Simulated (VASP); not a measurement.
A run of VASP 6.6.1 is set up as follows.

File INCAR:

```
SYSTEM = Sr
PREC = Accurate
ENCUT = 600
EDIFF = 1E-6
ISMEAR = -1
SIGMA = 0.05
LREAL = .False.
LASPH = .True.
NELM = 100
ALGO = Normal
ISIF = 3
LWAVE = .False.
LCHARG = .False.
GGA = PS
IBRION = 2
NSW = 32
EDIFFG = -0.005
PSTRESS = 2.8000000000000003
```

File KPOINTS:

```
Automatic mesh
0
Gamma
  11 11 11
  0 0 0
```

File POSCAR:

```
Sr
1.0
    0.0000000000      2.9389979303      2.9389979303
    2.9389979303      0.0000000000      2.9389979303
    2.9389979303      2.9389979303      0.0000000000
Sr
1
Direct
    0.0000000000      0.0000000000      0.0000000000
```

Potentials or basis: VASP PAW PBE potentials, release 64 (Sr_sv).

Run with:

```sh
$ cat potpaw_PBE.64/Sr_sv/POTCAR > POTCAR
$ mpirun -np 1 vasp_std > vasp.out
```

Task: Predict the relaxed volume.

Result: 50.88 Å³/atom.

Task: Predict the space group after relaxing (to 0.1 Å).

Result: Fm-3m (No. 225).

Task: Estimate the relaxed cell.

Result: a = 4.159 Å, b = 4.159 Å, c = 4.159 Å, α = 60.00°, β = 60.00°, γ = 60.00°.

Step by step:
```csv
step,energy change (eV),largest force (eV/Å),pressure (GPa),volume (Å³)
1,0.0000,0.0000,0.30,50.77
2,-0.0001,0.0000,0.32,50.81
3,-0.0003,0.0000,0.25,50.94
4,-0.0002,0.0000,0.27,50.88
```

Caveat: the cell is relaxed towards a set pressure, so the run minimises the enthalpy, not the energy; the PAW data sets were made with another functional, which shifts forces and pressure a little.

Cost: the PBEsol cell relaxation behind this took 1.9 min (wall time) on one MPI rank of virtual AMD Turin. The host was shared with other jobs.
